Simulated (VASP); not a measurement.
Write the native input for VASP 6.6.1 that does the following.

* Task: single point
* Functional: PBE
* Potentials or basis: VASP PAW PBE potentials, release 64 (Y_sv, Ge_d, S)
* Cutoff: 500 eV
* k mesh: 4 × 4 × 1
* Occupations: gaussian, width 0.15 eV
* Spin: no spin polarisation
* Dipole correction: no
* Further INCAR settings: ALGO = Normal; EDIFF = 1e-06; NBANDS = 39

The structure of Y2GeS4 lies in POSCAR:

```
Y2GeS4
1.0
    3.8406901339      0.0000000000      0.0000000000
   -1.9203450669      3.3261352240      0.0000000000
    0.0000000000      0.0000000000     14.7230963834
Y Ge S
2 1 4
Direct
    0.0000000000      0.0000000000      0.7493594780
    0.0000000000      0.0000000000      0.2506405220
    0.0000000000      0.0000000000      0.0000000000
    0.3333333333      0.6666666667      0.8826266142
    0.3333333333      0.6666666667      0.1173733858
    0.3333333333      0.6666666667      0.3456392601
    0.3333333333      0.6666666667      0.6543607399
```

This cell differs from its parent crystal: atoms taken out.

One way to write it, as run:

INCAR

```
  ALGO = Normal
  EDIFF = 1E-6
  ENCUT = 500
  GGA = PE
  GGA_COMPAT = F
  ISIF = 2
  ISMEAR = 0
  LASPH = T
  LCHARG = F
  LREAL = F
  LWAVE = F
  NBANDS = 39
  NELM = 120
  PREC = Accurate
  SIGMA = 0.15
```

KPOINTS

```
k-points
0
Gamma
  4 4 1
```

Potentials or basis: VASP PAW PBE potentials, release 64 (Y_sv, Ge_d, S).

The run is started by

```console
$ cat potpaw_PBE.64/Y_sv/POTCAR potpaw_PBE.64/Ge_d/POTCAR potpaw_PBE.64/S/POTCAR > POTCAR
$ mpirun -np 1 vasp_std > vasp.out
```

Results of the run:

| Property | Result |
| --- | --- |
| Pressure | 0.2 GPa |
| Largest force | 0.050 eV/Å |
| Band gap on the k mesh | 1.63 eV |

Caveat: the k points lie up to 0.47 Å⁻¹ apart; the cell differs from its parent crystal (atoms taken out); this functional lacks dispersion, which binds layers or chains, so the pressure and a relaxed spacing across them are unreliable.

Wall time 62 s on 1 thread of Intel Xeon 8481C (shared host), peak memory 0.29 GiB.
